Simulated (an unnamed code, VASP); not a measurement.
**Pt3Rh: VASP beside the unnamed code**

The input INCAR:

```
SYSTEM = Pt3Rh
PREC = Accurate
ENCUT = 500
EDIFF = 1E-6
ISMEAR = 0
SIGMA = 0.15
LREAL = .False.
LASPH = .True.
NELM = 120
ALGO = Normal
ISIF = 2
LWAVE = .False.
LCHARG = .False.
GGA = B5
ALDAX = 1.0
AGGAX = 1.0
AGGAC = 1.0
ALDAC = 0.0
NBANDS = 30
GGA_COMPAT = .False.
```

File KPOINTS:

```
Automatic mesh
0
Gamma
  7 7 7
  0 0 0
```

POSCAR

```
Pt3Rh
1.0
    3.9098690000      0.0000000000      0.0000000000
    0.0000000000      3.9098690000      0.0000000000
    0.0000000000      0.0000000000      3.9098690000
Rh Pt
1 3
Direct
    0.5000000000      0.5000000000      0.5000000000
    0.5000000000      0.0000000000      0.0000000000
    0.0000000000      0.5000000000      0.0000000000
    0.0000000000      0.0000000000      0.5000000000
```

Input for the unnamed code:

```yaml
crystal:
  lattice:
    a: 3.909869
    b: 3.909869
    c: 3.909869
    alpha: 90.0
    beta: 90.0
    gamma: 90.0
  atoms:
    - { symbol: Rh, position: [0.5, 0.5, 0.5] }
    - { symbol: Pt, position: [0.5, 0.0, 0.0] }
    - { symbol: Pt, position: [0.0, 0.5, 0.0] }
    - { symbol: Pt, position: [0.0, 0.0, 0.5] }
basis:
  ecutwfc: 550.0
kpoints:
  mp_grid:
    grid: [7, 7, 7]
hamiltonian:
  xc: blyp
scf:
  occupations:
    method: gaussian
    width: 0.15
output:
  stress: true
```

Alike in both runs: task single point; functional BLYP; k mesh 7 × 7 × 7; occupations gaussian, width 0.15 eV; no spin polarisation.

|  | VASP | unnamed code |
| --- | --- | --- |
| version | VASP 6.6.1 | unnamed code |
| potentials or method | VASP PAW PBE potentials, release 64 (Rh_pv, Pt), cutoff 500 eV | plane waves, PAW |
| valence electrons in the cell | 45 | 71 |

```tsv
	VASP	unnamed code	unnamed code less VASP
pressure (GPa)	21.0	19.8	-1.25
```

VASP's potentials were made for PBE, not for BLYP. With one functional, cell and mesh, what is left measures potentials, basis and numerics. VASP's potentials hold 45 valence electrons a cell and the unnamed code's 71, so a difference there can come from the potentials and not from the codes.

Neither program's run includes spin-orbit coupling.
